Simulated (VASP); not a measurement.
# C (P6_3/mmc) in VASP: notebook

C is run at these levels: PBEsol; tasks: single point, relaxation of cell and atoms.

Program: VASP 6.6.1. These are calculated values, not measurements. Logs are shortened: lines on timing, memory, paths and dates and some standing lists are left out, and cuts for length are marked.

## (1) The cell of the first run

It takes space group P6_3/mmc (No. 194, hexagonal). The conventional cell has a = 2.499 Å, b = 2.499 Å, c = 4.161 Å, α = 90.00°, β = 90.00°, γ = 120.00°. C (site symmetry 3m) has 4 C at 1.53 to 1.56 Å within 2.0 Å.

## (2) Single point, PBEsol

Input file INCAR:

```
ALGO = Normal ; EDIFF = 1E-7
ENCUT = 520 ; GGA = PS
ISIF = 2 ; ISMEAR = 0
LASPH = True ; LCHARG = True
LELF = True ; LREAL = False
LVHAR = True ; LWAVE = False
NBANDS = 16 ; NELM = 100
PREC = Accurate ; SIGMA = 0.02
```

Input file KPOINTS:

```
k-points
0
Gamma
  12 12 6
```

Input file POSCAR:

```
C
1.0
    2.4988683304      0.0000000000      0.0000000000
   -1.2494341652      2.1640834548      0.0000000000
    0.0000000000      0.0000000000      4.1609058729
C
4
Direct
    0.6666666667      0.3333333333      0.0627928878
    0.3333333333      0.6666666667      0.5627928878
    0.6666666667      0.3333333333      0.4372071122
    0.3333333333      0.6666666667      0.9372071122
```

Potentials or basis: VASP PAW PBE potentials, release 64 (C).

On the command line:

```bash
$ cat potpaw_PBE.64/C/POTCAR > POTCAR
$ mpirun -np 1 vasp_std > vasp.out
```

OUTCAR:

```text
EDIFF = 1E-7
   ENCUT = 520
   GGA = PS
   ISIF = 2
   ISMEAR = 0
   LASPH = True
   LREAL = False
   NELM = 100
   PREC = Accurate

 ion  position               nearest neighbor table
   1  0.667  0.333  0.063-   4 1.53   4 1.53   4 1.53   3 1.56
   2  0.333  0.667  0.563-   3 1.53   3 1.53   3 1.53   4 1.56
   3  0.667  0.333  0.437-   2 1.53   2 1.53   2 1.53   1 1.56
   4  0.333  0.667  0.937-   1 1.53   1 1.53   1 1.53   2 1.56

  LATTYP: Found a hexagonal cell.
 ALAT       =     2.4988683304
 C/A-ratio  =     1.6651160937

  Lattice vectors:

 A1 = (   2.4988683304,   0.0000000000,   0.0000000000)
 A2 = (  -1.2494341652,   2.1640834548,   0.0000000000)
 A3 = (   0.0000000000,   0.0000000000,   4.1609058729)

Analysis of symmetry for initial positions (statically):
=====================================================================
 Subroutine PRICEL returns:
 Original cell was already a primitive cell.

 Routine SETGRP: Setting up the symmetry group for a
 hexagonal supercell.

 Subroutine GETGRP returns: Found 24 space group operations
 (whereof 12 operations were pure point group operations)
 out of a pool of 24 trial point group operations.

The static configuration has the point symmetry D_3d.
 The point group associated with its full space group is D_6h.

Analysis of symmetry for dynamics (positions and initial velocities):
=====================================================================
 Subroutine PRICEL returns:
 Original cell was already a primitive cell.

 Routine SETGRP: Setting up the symmetry group for a
 hexagonal supercell.

 Subroutine GETGRP returns: Found 24 space group operations
 (whereof 12 operations were pure point group operations)
 out of a pool of 24 trial point group operations.

The dynamic configuration has the point symmetry D_3d.
 The point group associated with its full space group is D_6h.

 Subroutine INISYM returns: Found 24 space group operations
 (whereof 12 operations are pure point group operations),
 and found     1 'primitive' translations

----------------------------------------------------------------------------------------

                                     Primitive cell

  volume of cell :      22.5012

  direct lattice vectors                    reciprocal lattice vectors
     2.498868330  0.000000000  0.000000000     0.400181149  0.231044694  0.000000000
    -1.249434165  2.164083455  0.000000000     0.000000000  0.462089388  0.000000000
     0.000000000  0.000000000  4.160905873     0.000000000  0.000000000  0.240332281

  length of vectors
     2.498868330  2.498868330  4.160905873     0.462089388  0.462089388  0.240332281

  position of ions in fractional coordinates (direct lattice)
     0.666666667  0.333333333  0.062792888
     0.333333333  0.666666667  0.562792888
     0.666666667  0.333333333  0.437207112
     0.333333333  0.666666667  0.937207112

  ion indices of the primitive-cell ions
   primitive index   ion index
                 1           1
                 2           2
                 3           3
                 4           4

----------------------------------------------------------------------------------------

 KPOINTS: k-points

Automatic generation of k-mesh.
 Grid dimensions read from file:
 generate k-points for:   12   12    6

 Generating k-lattice:

  Cartesian coordinates                     Fractional coordinates (reciprocal lattice)
     0.033348429  0.019253725  0.000000000     0.083333333  0.000000000  0.000000000
     0.000000000  0.038507449  0.000000000     0.000000000  0.083333333  0.000000000
     0.000000000  0.000000000  0.040055380     0.000000000  0.000000000  0.166666667

  Length of vectors
     0.038507449  0.038507449  0.040055380

  Shift w.r.t. Gamma in fractional coordinates (k-lattice)
     0.000000000  0.000000000  0.000000000

 Subroutine IBZKPT returns following result:
 ===========================================

 Found     76 irreducible k-points:

 Following reciprocal coordinates:
            Coordinates               Weight
  0.000000  0.000000  0.000000      1.000000
  0.083333 -0.000000  0.000000      6.000000
  0.166667 -0.000000  0.000000      6.000000
  0.250000 -0.000000  0.000000      6.000000
  0.333333 -0.000000  0.000000      6.000000
  0.416667 -0.000000  0.000000      6.000000
[... 16 lines left out ...]
  0.250000 -0.000000  0.166667     12.000000
  0.333333 -0.000000  0.166667     12.000000
 [... further k-points ...]
   k-points           NKPTS =     76   k-points in BZ     NKDIM =     76   number of bands    NBANDS=     16
   number of dos      NEDOS =    301   number of ions     NIONS =      4
   total plane-waves  NPLWV =  12800
   dimension x,y,z NGX =    20 NGY =   20 NGZ =   32
   dimension x,y,z NGXF=    40 NGYF=   40 NGZF=   64
   ions per type =               4
   NGX,Y,Z   is equivalent  to a cutoff of  13.31, 13.31, 12.79 a.u.
   NGXF,Y,Z  is equivalent  to a cutoff of  26.61, 26.61, 25.57 a.u.
 SYSTEM =  unknown system
   PREC   = accura    normal or accurate (medium, high low for compatibility)
   ISTART =      0    job   : 0-new  1-cont  2-samecut
   ICHARG =      2    charge: 1-file 2-atom 10-const
   ISPIN  =      1    spin polarized calculation?
   LNONCOLLINEAR =      F non collinear calculations
   LSORBIT =      F    spin-orbit coupling
   LASPH  =      T    aspherical Exc in radial PAW
   ENCUT  =  520.0 eV  38.22 Ry    6.18 a.u.   4.65  4.65  7.74*2*pi/ulx,y,z
   NELM   =    100;   NELMIN=  2; NELMDL= -5     # of ELM steps
   EDIFF  = 0.1E-06   stopping-criterion for ELM
   LREAL  =      F    real-space projection
   EDIFFG = 0.1E-05   stopping-criterion for IOM
   NSW    =      0    number of steps for IOM
   IBRION =     -1    ionic relax: 0-MD 1-quasi-New 2-CG
   NFREE  =      0    steps in history (QN), initial steepest desc. (CG)
   ISIF   =      2    stress and relaxation
   ISYM   =      2    0-nonsym 1-usesym 2-fastsym
   POTIM  = 0.5000    time-step for ionic-motion
   TEBEG  =    0.0;   TEEND  =   0.0 temperature during run
   PSTRESS=    0.0 pullay stress
   NELECT =      16.0000    total number of electrons
   NUPDOWN=      -1.0000    fix difference up-down
   EMIN   =  10.00;   EMAX   =-10.00  energy-range for DOS
   EFERMI =   0.00;   METHOD = LEGACY
   ISMEAR =     0;   SIGMA  =   0.02  broadening in eV -4-tet -1-fermi 0-gaus
   EFERMI_NEDOS =   21; number of points for ismear=-14 and -15
   IALGO  =     38    algorithm
   IMIX   =      4    mixing-type and parameters
     AMIX     =   0.40;   BMIX     =  1.00
     AMIX_MAG =   1.60;   BMIX_MAG =  1.00
  volume/ion in A,a.u.               =       5.63        37.96
  Fermi-wavevector in a.u.,A,eV,Ry     =   1.461211  2.761289 29.050329  2.135139
  Thomas-Fermi vector in A             =   2.577570
   LORBIT       =      0    0 simple, 1 ext, 2 COOP (PROOUT), +10 PAW based schemes
   GGA     = PS    functional components
   LHFCALC =     F    Hartree Fock is set to
   AEXX    =    0.0000 exact exchange contribution
   IVDW    =     0    specifies the selected vdW correction
   LEPSILON=     F    determine dielectric tensor
   LRPA    =     F    only Hartree local field effects (RPA)
 non-spin polarized calculation
 Gauss-broadening in eV      SIGMA  =   0.02
  energy-cutoff  :      520.00
  volume of cell :       22.50
 maximum number of plane-waves:       622
 NGX is ok and might be reduce to    20
   NGX =  9   NGY =  9   NGZ = 15

 number of electron      15.9999999 magnetization

 Free energy of the ion-electron system (eV)
  ---------------------------------------------------
  ext. energy  EPLUGINS =         0.00000000
  ---------------------------------------------------
  free energy    TOTEN  =       -38.40425215 eV

  energy without entropy =      -38.40425215  energy(sigma->0) =      -38.40425215

 E-fermi :  10.2210     XC(G=0): -13.4674

 val. band max:       10.1285276600   @ k =   0.0000   0.0000   0.0000
 cond. band min:      13.1725187461   @ k =   0.3333   0.3333   0.0000
 fundamental gap:      3.0439910861
 Fermi energy:        10.2210058041

 k-point     1 :       0.0000    0.0000    0.0000
  band No.  band energies     occupation
      1     -11.8261      2.00000
      2      -6.1565      2.00000
      3      -3.7599      2.00000
      4       7.0052      2.00000
      5       7.0052      2.00000
      6       9.6237      2.00000
[... 8 lines left out ...]
     15      24.4945      0.00000
     16      27.5860      0.00000

 k-point     2 :       0.0833   -0.0000    0.0000
  band No.  band energies     occupation
      1     -11.6519      2.00000
      2      -6.0002      2.00000
      3      -3.5960      2.00000
      4       6.1388      2.00000
      5       6.6431      2.00000
      6       9.3653      2.00000
[... 8 lines left out ...]
     15      24.6915      0.00000
     16      27.1745      0.00000

 k-point     3 :       0.1667   -0.0000    0.0000
  band No.  band energies     occupation
      1     -11.1313      2.00000
      2      -5.5325      2.00000
      3      -3.1146      2.00000
      4       4.1083      2.00000
      5       5.8198      2.00000
      6       7.6725      2.00000
[... 8 lines left out ...]
     15      25.1072      0.00000
     16      25.2903      0.00000

 k-point     4 :       0.2500   -0.0000    0.0000
  band No.  band energies     occupation
      1     -10.2711      2.00000
      2      -4.7586      2.00000
      3      -2.3668      2.00000
      4       1.7028      2.00000
      5       4.9304      2.00000
      6       5.5733      2.00000
[... 8 lines left out ...]
     15      24.7517      0.00000
     16      25.7186      0.00000

 k-point     5 :       0.3333   -0.0000    0.0000
  band No.  band energies     occupation
      1      -9.0879      2.00000
      2      -3.6904      2.00000
      3      -1.7823      2.00000
      4      -0.3085      2.00000
      5       3.4175      2.00000
      6       4.2004      2.00000
[... 8 lines left out ...]
     15      25.1170      0.00000
     16      26.4086      0.00000

 k-point     6 :       0.4167   -0.0000    0.0000
  band No.  band energies     occupation
      1      -7.6375      2.00000
      2      -3.3600      2.00000
      3      -2.3651      2.00000
      4       0.1362      2.00000
      5       1.3927      2.00000
      6       3.7333      2.00000
[... 8 lines left out ...]
     15      26.3356      0.00000
     16      28.0078      0.00000
[... 267 lines left out ...]
 k-point    21 :       0.0833   -0.0000    0.1667
  band No.  band energies     occupation
      1     -11.4630      2.00000
      2      -7.1420      2.00000
      3      -2.1373      2.00000
      4       6.2909      2.00000
      5       6.7946      2.00000
      6       8.2632      2.00000
[... 8 lines left out ...]
     15      24.7415      0.00000
     16      27.1371      0.00000

 k-point    22 :       0.1667   -0.0000    0.1667
  band No.  band energies     occupation
      1     -10.9433      2.00000
      2      -6.6536      2.00000
      3      -1.6923      2.00000
      4       4.2711      2.00000
      5       5.9763      2.00000
      6       7.1322      2.00000
[... 8 lines left out ...]
     15      25.1167      0.00000
     16      25.4360      0.00000

 k-point    23 :       0.2500   -0.0000    0.1667
  band No.  band energies     occupation
      1     -10.0845      2.00000
      2      -5.8491      2.00000
      3      -1.0242      2.00000
      4       1.9009      2.00000
      5       5.0005      2.00000
      6       5.0907      2.00000
[... 8 lines left out ...]
     15      24.0148      0.00000
     16      25.7715      0.00000

 k-point    24 :       0.3333   -0.0000    0.1667
  band No.  band energies     occupation
      1      -8.9037      2.00000
      2      -4.7516      2.00000
      3      -1.0875      2.00000
      4       0.4678      2.00000
      5       2.8005      2.00000
      6       4.3631      2.00000
[... 8 lines left out ...]
     15      24.6667      0.00000
     16      27.1403      0.00000

 [... further k-points ...]

------------------------ aborting loop because EDIFF is reached ----------------------------------------

  FORCE on cell =-STRESS in cart. coord.  units (eV):
  Direction    XX          YY          ZZ          XY          YZ          ZX
  --------------------------------------------------------------------------------------
  -------------------------------------------------------------------------------------
  Total        0.1548158      0.1548158      0.1370179     -0.0000000     -0.0000000      0.0000000
  in kB       11.0235246     11.0235246      9.7562406     -0.0000000     -0.0000000      0.0000000
  external PRESSURE =      10.6010966 kB  Pullay stress =       0.0000000 kB

 VOLUME and BASIS-vectors are now :
 -----------------------------------------------------------------------------
  energy-cutoff  :      520.00
  volume of cell :       22.50
      direct lattice vectors                 reciprocal lattice vectors
     2.498868330  0.000000000  0.000000000     0.400181149  0.231044694  0.000000000
    -1.249434165  2.164083455  0.000000000     0.000000000  0.462089388  0.000000000
     0.000000000  0.000000000  4.160905873     0.000000000  0.000000000  0.240332281

 POSITION                                       TOTAL-FORCE (eV/Angst)
 -----------------------------------------------------------------------------------
      1.24943      0.72136      0.26128        -0.000000      0.000000      0.007730
     -0.00000      1.44272      2.34173         0.000000     -0.000000      0.007730
      1.24943      0.72136      1.81918        -0.000000      0.000000     -0.007730
     -0.00000      1.44272      3.89963         0.000000     -0.000000     -0.007730
 -----------------------------------------------------------------------------------
    total drift:                                0.000000     -0.000000      0.000000

  FREE ENERGIE OF THE ION-ELECTRON SYSTEM (eV)
  ---------------------------------------------------
  free  energy   TOTEN  =       -38.4042521487 eV

  energy  without entropy=      -38.4042521487  energy(sigma->0) =      -38.40425215
```

It took 26 s on 1 thread of Intel Xeon Platinum 8259CL at 2.50GHz (Skylake/Cascade Lake), shared host; peak memory 0.13 GiB.

Results:

```yaml
Free_energy: -38.4043 eV
Pressure: 1.1 GPa
Largest_force: 0.008 eV/Å
Band_gap_on_the_k_mesh: 3.04 eV (least direct gap 4.92 eV)
```

Forces on the atoms (eV/Å):
```
C    0.000  0.000  0.008
C    0.000  0.000  0.008
C    0.000  0.000 -0.008
C    0.000  0.000 -0.008
```

Levels at points of the mesh, in eV from the valence-band top:
```csv
k point,band 6,band 7,band 8,band 9,band 10,band 11
"(0.00, 0.00, 0.00)",-0.50,0.00,0.00,4.92,4.92,5.30
"(0.50, 0.00, 0.00)",-6.56,-6.09,-3.18,4.36,7.90,8.24
"(0.00, 0.00, 0.50)",-1.87,-1.87,-1.87,7.22,7.22,7.22
"(0.50, 0.00, 0.50)",-5.17,-4.88,-4.88,5.79,5.79,6.44
```

Caveat: the PAW data sets were made with another functional, which shifts forces and pressure a little. A k mesh can miss the band edges.

## (3) Single point, PBEsol

Input file INCAR:

```
SYSTEM = C
ALGO = Normal
EDIFF = 1E-6
ENCUT = 520
GGA = PS
ISIF = 2
ISMEAR = 0
LASPH = .True.
LCHARG = .False.
LREAL = .False.
LWAVE = .False.
NBANDS = 16
NELM = 80
PREC = Accurate
SIGMA = 0.02
```

Input file KPOINTS:

```
k-points
0
Gamma
  12 12 6
  0 0 0
```

POSCAR is that of step 2.

Potentials or basis: VASP PAW PBE potentials, release 64 (C).

On the command line:

```bash
$ cat potpaw_PBE.64/C/POTCAR > POTCAR
$ mpirun -np 1 vasp_std > vasp.out
```

Wall time 25 s (1 thread of Intel Xeon Platinum 8259CL at 2.50GHz (Skylake/Cascade Lake), shared host); peak memory 0.14 GiB.

It converged, with:

```
Free energy            : -38.4043 eV
Pressure               : 1.1 GPa
Largest force          : 0.008 eV/Å
Band gap on the k mesh : 3.04 eV (least direct gap 4.92 eV)
```

Forces in eV/Å, atoms in the order of the input:
```
C    0.000  0.000  0.008
C    0.000  0.000  0.008
C    0.000  0.000 -0.008
C    0.000  0.000 -0.008
```

Stress tensor (GPa, compression positive):
```
1.10 0.00 0.00
0.00 1.10 0.00
0.00 0.00 0.97
```

Levels at points of the mesh, in eV from the valence-band top:
```
           k point  band 6  band 7  band 8  band 9  band 10  band 11
(0.00, 0.00, 0.00)   -0.50    0.00    0.00    4.92     4.92     5.30
(0.50, 0.00, 0.00)   -6.56   -6.09   -3.18    4.36     7.90     8.24
(0.00, 0.00, 0.50)   -1.87   -1.87   -1.87    7.22     7.22     7.22
(0.50, 0.00, 0.50)   -5.17   -4.88   -4.88    5.79     5.79     6.44
```

Caveat: the PAW data sets were made with another functional, which shifts forces and pressure a little. A k mesh can miss the band edges.

## (4) Relaxation of cell and atoms, PBEsol

Input file INCAR:

```
SYSTEM = C
PREC = Accurate ; ENCUT = 600
EDIFF = 1E-6 ; ISMEAR = 0
SIGMA = 0.02 ; LREAL = .FALSE.
LASPH = .TRUE. ; NELM = 60
ALGO = Normal ; ISIF = 3
LWAVE = .FALSE. ; LCHARG = .FALSE.
GGA = PS ; IBRION = 2
NSW = 80 ; EDIFFG = -0.01
```

Input file KPOINTS:

```
Automatic mesh
0
G
  12 12 6
  0 0 0
```

Input file POSCAR:

```
C
1.0
    2.4991206828      0.0000000000      0.0000000000
   -1.2495603414      2.1643019984      0.0000000000
    0.0000000000      0.0000000000      4.1603529925
C
4
Direct
    0.6666666667      0.3333333333      0.0627605541
    0.3333333333      0.6666666667      0.5627605541
    0.6666666667      0.3333333333      0.4372394459
    0.3333333333      0.6666666667      0.9372394459
```

On the command line:

```bash
$ cat potpaw_PBE.64/C/POTCAR > POTCAR
$ mpirun -np 1 vasp_std > vasp.out
```

It took 30 s on 1 thread of Intel Xeon Platinum 8259CL at 2.50GHz (Skylake/Cascade Lake), shared host; peak memory 0.14 GiB.

Results (log left out):

| Item | Value |
| --- | --- |
| Free energy | -38.4131 eV |
| Relaxed volume | 5.63 Å³/atom |
| Relaxed cell | a = 2.500 Å, b = 2.500 Å, c = 4.162 Å, α = 90.00°, β = 90.00°, γ = 120.00° |
| Space group after relaxing (to 0.1 Å) | P6_3/mmc (No. 194) |
| Energy gained by relaxing | 0.0 meV/atom |
| Ionic steps | 3 |
| Pressure after relaxing | 0.1 GPa |
| Largest force after relaxing | 0.005 eV/Å |
| Band gap on the k mesh | 3.04 eV (least direct gap 4.91 eV) |

Forces in eV/Å, atoms in the order of the input:
```
C    0.000  0.000 -0.005
C    0.000  0.000 -0.005
C    0.000  0.000  0.005
C    0.000  0.000  0.005
```

Final structure:
```yaml
crystal:
  lattice:
    - [2.49962, 0.00000, 0.00000]
    - [-1.24981, 2.16473, 0.00000]
    - [0.00000, 0.00000, 4.16165]
  atoms:
    - { symbol: C, position: [0.66667, 0.33333, 0.06283] }
    - { symbol: C, position: [0.33333, 0.66667, 0.56283] }
    - { symbol: C, position: [0.66667, 0.33333, 0.43717] }
    - { symbol: C, position: [0.33333, 0.66667, 0.93717] }
```

Levels at points of the mesh, in eV from the valence-band top:
```csv
k point,band 4,band 5,band 6,band 7,band 8,band 9,band 10,band 11,band 12
"(0.00, 0.00, 0.00)",-3.12,-3.12,-0.51,0.00,0.00,4.91,4.91,5.30,8.20
"(0.50, 0.00, 0.00)",-10.10,-9.40,-6.55,-6.09,-3.18,4.36,7.90,8.23,8.35
"(0.00, 0.00, 0.50)",-7.13,-1.88,-1.88,-1.88,-1.88,7.22,7.22,7.22,7.22
"(0.50, 0.00, 0.50)",-13.14,-5.17,-5.17,-4.89,-4.89,5.78,5.78,6.43,6.43
```

Caveat: the PAW data sets were made with another functional, which shifts forces and pressure a little.
